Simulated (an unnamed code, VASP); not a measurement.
## C: VASP beside the unnamed code

The input INCAR:

```
PREC = Accurate
ENCUT = 520
EDIFF = 1E-6
ISMEAR = 0
SIGMA = 0.1
LREAL = F
LASPH = T
NELM = 100
ALGO = Normal
ISIF = 2
LWAVE = F
LCHARG = T
GGA = PE
LELF = T
LVHAR = T
NBANDS = 16
```

KPOINTS

```
regular mesh
0
Gamma
  21 21 6
```

The input POSCAR:

```
C
1.0
    2.5984881485      0.0000000000      0.0000000000
   -1.2992440743      2.2503567480      0.0000000000
    0.0000000000      0.0000000000      6.5321158000
C
4
Direct
    0.0000000000      0.0000000000      0.0220913108
    0.0000000000      0.0000000000      0.5220913108
    0.3333333333      0.6666666667     -0.0170913108
    0.6666666667      0.3333333333      0.4829086892
```

Input for the unnamed code:

```yaml
crystal:
  lattice:
    - [2.5984881485, 0.0, 0.0]
    - [-1.2992440743, 2.250356748, 0.0]
    - [0.0, 0.0, 6.5321158]
  atoms:
    - { symbol: C, position: [0.0, 0.0, 0.0220913108] }
    - { symbol: C, position: [0.0, 0.0, 0.5220913108] }
    - { symbol: C, position: [0.3333333333, 0.6666666667, -0.0170913108] }
    - { symbol: C, position: [0.6666666667, 0.3333333333, 0.4829086892] }
basis:
  ecutwfc: 420
kpoints:
  mp_grid: { grid: [21, 21, 6] }
hamiltonian:
  xc: pbe
scf:
  occupations: { method: gaussian, width: 0.1 }
output:
  forces: true
  stress: true
  eigenvalues: true
  populations: true
```

Alike in both runs: task single point; functional PBE; k mesh 21 × 21 × 6; occupations gaussian, width 0.1 eV; no spin polarisation.

```csv
,VASP,unnamed code
version,VASP 6.6.1,unnamed code
potentials or method,"VASP PAW PBE potentials, release 64 (C)","scalar-relativistic, plane waves, PAW"
plane-wave cutoff (eV),520,420
valence electrons in the cell,16,16
```

|  | VASP | unnamed code | unnamed code less VASP |
| --- | --- | --- | --- |
| gap on the k mesh at the Fermi level (eV) | none | none | - |
| pressure (GPa) | -34.2 | -34.5 | -0.28 |
| traceless stress, the component that is largest in VASP (GPa) | 29.90 | 30.19 | +0.293 |
| rms of the force components (eV/Å) | 2.374 | 2.381 | +0.0074 |

Atom by atom the forces differ by 0.007 eV/Å (rms over components). A gap of «none» marks a metal or a gap that the smearing closes. Both programs put the cell under strong tension, so it lies far from rest at this level. The functional is the same, so the differences come from potentials, cutoffs and numerics.

Noted on VASP's run: the cell as given lies far from equilibrium.

Cost of the runs:

|  | VASP | unnamed code |
| --- | --- | --- |
| wall time | not given | 11 s |
| run on | 1 core | 1 thread |
| processor | Intel Xeon 8259CL | not recorded |
| launch command | `mpirun -np 1 vasp_std > vasp.out` | `dft run input.yaml --threads 1 --pin off --max-ram 1331MiB --backend cpu --events-out ev --progress --plain --runs-dir out` |

Each run was timed once on a shared host, so it is rough. A run may also have computed things that aren't shown. The unnamed code was a development build.
